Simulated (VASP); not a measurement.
# GaAs (R3m) in VASP: a series of runs, part 2 of 2

VASP 6.6.1. The steps go on from the part before.

**4. Single point, PBEsol, non-collinear spin, zero start, spin-orbit coupling (atom 1 moved by [0.01, 0.01, 0.01] A)**

Input file INCAR:

```
PREC = Accurate
ENCUT = 520
EDIFF = 1E-6
ISMEAR = -1
SIGMA = 0.01
LREAL = F
LASPH = T
NELM = 150
ALGO = Normal
ISIF = 2
LWAVE = F
LCHARG = T
LNONCOLLINEAR = T
MAGMOM = 0 0 0 0 0 0
LORBIT = 11
LSORBIT = T
GGA_COMPAT = F
LORBMOM = T
GGA = PS
LVHAR = T
NBANDS = 30
```

Input file KPOINTS:

```
regular mesh
0
Gamma
  8 8 8
```

Input file POSCAR:

```
GaAs
1.0
    0.0000000000      2.8290523326      2.8290523326
    2.8290523326      0.0000000000      2.8290523326
    2.8290523326      2.8290523326      0.0000000000
Ga As
1 1
Direct
    0.0017673763      0.0017673763      0.0017673763
    0.7500000000      0.7500000000      0.7500000000
```

Potentials or basis: VASP PAW PBE potentials, release 64 (Ga_d, As).

The run is started by

```
cat potpaw_PBE.64/Ga_d/POTCAR potpaw_PBE.64/As/POTCAR > POTCAR
mpirun -np 1 vasp_ncl > vasp.out
```

OUTCAR:

```text
PREC = Accurate
   ENCUT = 520
   EDIFF = 1E-6
   ISMEAR = -1
   LREAL = F
   LASPH = T
   NELM = 150
   ISIF = 2
   LNONCOLLINEAR = T
   LORBIT = 11
   LSORBIT = T
   GGA = PS

 ion  position               nearest neighbor table
   1  0.002  0.002  0.002-   2 2.44   2 2.44   2 2.44   2 2.47
   2  0.750  0.750  0.750-   1 2.44   1 2.44   1 2.44   1 2.47

  LATTYP: Found a face centered cubic cell.
 ALAT       =     5.6581046652

  Lattice vectors:

 A1 = (   0.0000000000,   2.8290523326,   2.8290523326)
 A2 = (   2.8290523326,   0.0000000000,   2.8290523326)
 A3 = (   2.8290523326,   2.8290523326,   0.0000000000)

Analysis of symmetry for initial positions (statically):
=====================================================================
 Subroutine PRICEL returns:
 Original cell was already a primitive cell.

 Routine SETGRP: Setting up the symmetry group for a
 face centered cubic supercell.

 Subroutine GETGRP returns: Found  6 space group operations
 (whereof  6 operations were pure point group operations)
 out of a pool of 48 trial point group operations.

The static configuration has the point symmetry C_3v.

Analysis of symmetry for dynamics (positions and initial velocities):
=====================================================================
 Subroutine PRICEL returns:
 Original cell was already a primitive cell.

 Routine SETGRP: Setting up the symmetry group for a
 face centered cubic supercell.

 Subroutine GETGRP returns: Found  6 space group operations
 (whereof  6 operations were pure point group operations)
 out of a pool of 48 trial point group operations.

The dynamic configuration has the point symmetry C_3v.

Analysis of structural, dynamic, and magnetic symmetry:
=====================================================================
 Subroutine PRICEL returns:
 Original cell was already a primitive cell.

 Routine SETGRP: Setting up the symmetry group for a
 face centered cubic supercell.

 Subroutine GETGRP returns: Found  6 space group operations
 (whereof  6 operations were pure point group operations)
 out of a pool of 48 trial point group operations.

The overall configuration has the point symmetry C_3v.

 Subroutine INISYM returns: Found  6 space group operations
 (whereof  6 operations are pure point group operations),
 and found     1 'primitive' translations

----------------------------------------------------------------------------------------

                                     Primitive cell

  volume of cell :      45.2849

  direct lattice vectors                    reciprocal lattice vectors
     0.000000000  2.829052333  2.829052333    -0.176737628  0.176737628  0.176737628
     2.829052333  0.000000000  2.829052333     0.176737628 -0.176737628  0.176737628
     2.829052333  2.829052333  0.000000000     0.176737628  0.176737628 -0.176737628

  length of vectors
[... 936 lines left out ...]
------------------------ aborting loop because EDIFF is reached ----------------------------------------

  FORCE on cell =-STRESS in cart. coord.  units (eV):
  Direction    XX          YY          ZZ          XY          YZ          ZX
  --------------------------------------------------------------------------------------
  -------------------------------------------------------------------------------------
  Total        0.0467474      0.0467474      0.0467474     -0.0700656     -0.0700656     -0.0700656
  in kB        1.6539231      1.6539231      1.6539231     -2.4789214     -2.4789214     -2.4789214
  external PRESSURE =       1.6539231 kB  Pullay stress =       0.0000000 kB

 VOLUME and BASIS-vectors are now :
 -----------------------------------------------------------------------------
  energy-cutoff  :      520.00
  volume of cell :       45.28
      direct lattice vectors                 reciprocal lattice vectors
     0.000000000  2.829052333  2.829052333    -0.176737628  0.176737628  0.176737628
     2.829052333  0.000000000  2.829052333     0.176737628 -0.176737628  0.176737628
     2.829052333  2.829052333  0.000000000     0.176737628  0.176737628 -0.176737628

 POSITION                                       TOTAL-FORCE (eV/Angst)
 -----------------------------------------------------------------------------------
      0.01000      0.01000      0.01000        -0.089536     -0.089536     -0.089536
      4.24358      4.24358      4.24358         0.089536      0.089536      0.089536
 -----------------------------------------------------------------------------------
    total drift:                                0.000348      0.000348      0.000348

  FREE ENERGIE OF THE ION-ELECTRON SYSTEM (eV)
  ---------------------------------------------------
  free  energy   TOTEN  =        -9.1039766733 eV

  energy  without entropy=       -9.1039766728  energy(sigma->0) =       -9.10397667

 orbital moment (x)

 # of ion     p       d       tot
 ----------------------------------------
  1        -0.000  -0.000  -0.000
  2        -0.000  -0.000  -0.000
 ----------------------------------------
           -0.000  -0.000  -0.000

 orbital moment (y)

 # of ion     p       d       tot
 ----------------------------------------
  1        -0.000  -0.000  -0.000
  2         0.000  -0.000  -0.000
 ----------------------------------------
           -0.000  -0.000  -0.000

 orbital moment (z)

 # of ion     p       d       tot
 ----------------------------------------
  1        -0.000   0.000  -0.000
  2         0.000   0.000   0.000
 ----------------------------------------
           -0.000   0.000  -0.000

 Spin-Orbit-Coupling matrix elements

 Ion:    1  E_soc:     -0.0120066
 l=   1
     0.0000000    -0.0011639    -0.0011639
    -0.0011639     0.0000000    -0.0011639
    -0.0011639    -0.0011639     0.0000000
 l=   2
     0.0000000    -0.0001666     0.0000000    -0.0001666    -0.0006706
    -0.0001666     0.0000000    -0.0005030    -0.0001666    -0.0001677
     0.0000000    -0.0005030     0.0000000    -0.0005030     0.0000000
    -0.0001666    -0.0001666    -0.0005030     0.0000000    -0.0001677
    -0.0006706    -0.0001677     0.0000000    -0.0001677     0.0000000
 l=   3
     0.0000000     0.0000000     0.0000000     0.0000000     0.0000000     0.0000000     0.0000000
     0.0000000     0.0000000     0.0000000     0.0000000     0.0000000     0.0000000     0.0000000
     0.0000000     0.0000000     0.0000000     0.0000000     0.0000000     0.0000000     0.0000000
     0.0000000     0.0000000     0.0000000     0.0000000     0.0000000     0.0000000     0.0000000
     0.0000000     0.0000000     0.0000000     0.0000000     0.0000000     0.0000000     0.0000000
     0.0000000     0.0000000     0.0000000     0.0000000     0.0000000     0.0000000     0.0000000
     0.0000000     0.0000000     0.0000000     0.0000000     0.0000000     0.0000000     0.0000000

 Ion:    2  E_soc:     -0.0240466
 l=   1
     0.0000000    -0.0040003    -0.0040003
    -0.0040003     0.0000000    -0.0040003
    -0.0040003    -0.0040003     0.0000000
 l=   2
     0.0000000    -0.0000036     0.0000000    -0.0000036    -0.0000039
    -0.0000036     0.0000000    -0.0000029    -0.0000036    -0.0000010
     0.0000000    -0.0000029     0.0000000    -0.0000029     0.0000000
    -0.0000036    -0.0000036    -0.0000029     0.0000000    -0.0000010
    -0.0000039    -0.0000010     0.0000000    -0.0000010     0.0000000
 l=   3
     0.0000000     0.0000000     0.0000000     0.0000000     0.0000000     0.0000000     0.0000000
     0.0000000     0.0000000     0.0000000     0.0000000     0.0000000     0.0000000     0.0000000
     0.0000000     0.0000000     0.0000000     0.0000000     0.0000000     0.0000000     0.0000000
     0.0000000     0.0000000     0.0000000     0.0000000     0.0000000     0.0000000     0.0000000
     0.0000000     0.0000000     0.0000000     0.0000000     0.0000000     0.0000000     0.0000000
     0.0000000     0.0000000     0.0000000     0.0000000     0.0000000     0.0000000     0.0000000
     0.0000000     0.0000000     0.0000000     0.0000000     0.0000000     0.0000000     0.0000000

 total charge

# of ion       s       p       d       tot
------------------------------------------
    1        0.883   0.801   9.994  11.678
    2        1.212   1.590   0.031   2.832
--------------------------------------------------
tot          2.095   2.391  10.025  14.510

 magnetization (x)

# of ion       s       p       d       tot
------------------------------------------
    1        0.000   0.000   0.000   0.000
    2        0.000   0.000   0.000   0.000
--------------------------------------------------
tot          0.000   0.000   0.000   0.000

 magnetization (y)

# of ion       s       p       d       tot
------------------------------------------
    1        0.000   0.000   0.000   0.000
    2       -0.000  -0.000   0.000  -0.000
--------------------------------------------------
tot         -0.000  -0.000   0.000  -0.000

 magnetization (z)

# of ion       s       p       d       tot
------------------------------------------
    1        0.000   0.000   0.000   0.000
    2        0.000   0.000   0.000   0.000
--------------------------------------------------
tot          0.000   0.000   0.000   0.000
```

stdout:

```text
POSCAR found type information on POSCAR GaAs
 POSCAR found :  2 types and       2 ions
 scaLAPACK will be used
 -----------------------------------------------------------------------------
|                                                                             |
|                                                                             |
|     You enforced a specific xc type in the INCAR file but a different       |
|     I HOPE YOU KNOW WHAT YOU ARE DOING!                                     |
|                                                                             |
 -----------------------------------------------------------------------------

 LDA part: xc-table for (Slater+PW92), standard interpolation
 POSCAR, INCAR and KPOINTS ok, starting setup
 FFT: planning ... GRIDC
 FFT: planning ... GRID_SOFT
 FFT: planning ... GRID
 WAVECAR not read
 entering main loop
```

Wall time 11 min (1 thread of Intel Xeon 8259CL, shared host); peak memory 0.44 GiB.

Results:

| Quantity | Value |
| --- | --- |
| Free energy | -9.1040 eV |
| Pressure | 0.2 GPa |
| Largest force | 0.155 eV/Å |
| Net moment | 0.00 μB per cell |
| Valence electrons inside the program's atomic spheres | Ga 11.68; As 2.83 |

Forces in eV/Å, atoms in the order of the input:
```
Ga  -0.090 -0.090 -0.090
As   0.090  0.090  0.090
```

Stress tensor (GPa, compression positive):
```
 0.17 -0.25 -0.25
-0.25  0.17 -0.25
-0.25 -0.25  0.17
```

Moments on the atoms (μB; x, y, z):
```
Ga  0.00 0.00 0.00
As  0.00 0.00 0.00
```

Caveat: the cell differs from its parent crystal (atom 1 moved by [0.01, 0.01, 0.01] A); the PAW data sets were made with another functional, which shifts forces and pressure a little.

**5. The runs side by side**

| cell | pressure (GPa) | moment (μB) |
| --- | --- | --- |
| a = 3.991 Å, angles 60.3°, 2 atoms, atomic positions A | 0.2 | 0.00 |
| a = 4.011 Å, angles 59.7°, 2 atoms, atomic positions B | 0.2 | 0.00 |
| a = 4.001 Å, angles 60.0°, 2 atoms, atomic positions C | 0.2 | 0.00 |

Alike in all rows: task single point; level PBEsol; potentials or basis VASP PAW PBE potentials, release 64 (Ga_d, As); spin non-collinear, zero start, SOC; k mesh 8 × 8 × 8; cutoff (eV) 520; smearing fermi-dirac 0.01 eV.

Caveats: the PAW data sets were made with another functional, which shifts forces and pressure a little.

Absolute energies hang on the potentials; compare differences alone.
